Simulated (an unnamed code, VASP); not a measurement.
BaO: VASP beside the unnamed code

File INCAR:

```
PREC     = Accurate       # precision mode
ENCUT    = 1340           # plane-wave cutoff, eV
EDIFF    = 1E-6           # SCF threshold, eV
ISMEAR   = -1             # smearing method
SIGMA    = 0.05           # smearing width, eV
LREAL    = False          # projectors in reciprocal space
LASPH    = True           # aspherical terms in the spheres
NELM     = 120            # most SCF steps
ALGO     = Normal         # electronic algorithm
ISIF     = 2              # what is computed and relaxed
LWAVE    = False          # write WAVECAR
LCHARG   = True           # write CHGCAR
GGA      = CA             # functional
LELF     = True           # ELF
LVHAR    = True         
NBANDS   = 15             # bands
GGA_COMPAT= False
```

The input KPOINTS:

```
regular mesh
0
Gamma
  8 8 8
```

POSCAR

```
BaO
1.0
    0.0000000000      2.7500000000      2.7500000000
    2.7500000000      0.0000000000      2.7500000000
    2.7500000000      2.7500000000      0.0000000000
Ba O
1 1
Direct
    0.0000000000      0.0000000000      0.0000000000
    0.5000000000      0.5000000000      0.5000000000
```

Contents of input.yaml:

```yaml
crystal:
  lattice:
    - [0.0, 2.75, 2.75]
    - [2.75, 0.0, 2.75]
    - [2.75, 2.75, 0.0]
  atoms:
    - { symbol: Ba, position: [0.0, 0.0, 0.0] }
    - { symbol: O, position: [0.5, 0.5, 0.5] }
hamiltonian:
  xc: lda
  pseudopotentials: { kind: paw }
kpoints:
  mp_grid: { grid: [8, 8, 8] }
scf:
  occupations: { method: fermi_dirac, width: 0.05 }
output:
  forces: true
  stress: true
  eigenvalues: true
```

Alike in both runs: task single point; functional LDA; k mesh 8 × 8 × 8; occupations fermi-dirac, width 0.05 eV; no spin polarisation.

|  | VASP | unnamed code |
| --- | --- | --- |
| version | VASP 6.6.1 | unnamed code |
| potentials or method | VASP PAW LDA potentials, release 64 (Ba_sv, O_h) | unnamed-code PAW |
| plane-wave cutoff (eV) | 1340 | 420 |
| valence electrons in the cell | 16 | 16 |

```csv
,VASP,unnamed code,unnamed code less VASP
gap on the k mesh at the Fermi level (eV),1.75,1.83,+0.079
least direct gap on the mesh (eV),1.75,1.83,+0.079
pressure (GPa),-1.0,-2.9,-1.89
```

LDA's correlation is that of Perdew and Zunger in VASP and of Perdew and Wang (1992) in the unnamed code.

Spin-orbit coupling is off throughout.

Run times:

|  | VASP | unnamed code |
| --- | --- | --- |
| wall time | not given | 1.1 s |
| run on | 1 core | 2 threads |
| processor | AMD EPYC 7R43 (Zen 3) | AMD EPYC 7R43 (Zen 3) |
| launch command | `mpirun -np 1 vasp_std > vasp.out` | `dft run input.yaml --threads 2 --pin off --max-ram 5632MiB --backend cpu --events-out ev --progress --plain --runs-dir out` |

Each run was timed once on a shared host, so it is rough. A run may also have computed things that aren't shown. The unnamed code was a development build. These times show the scale of the cost.
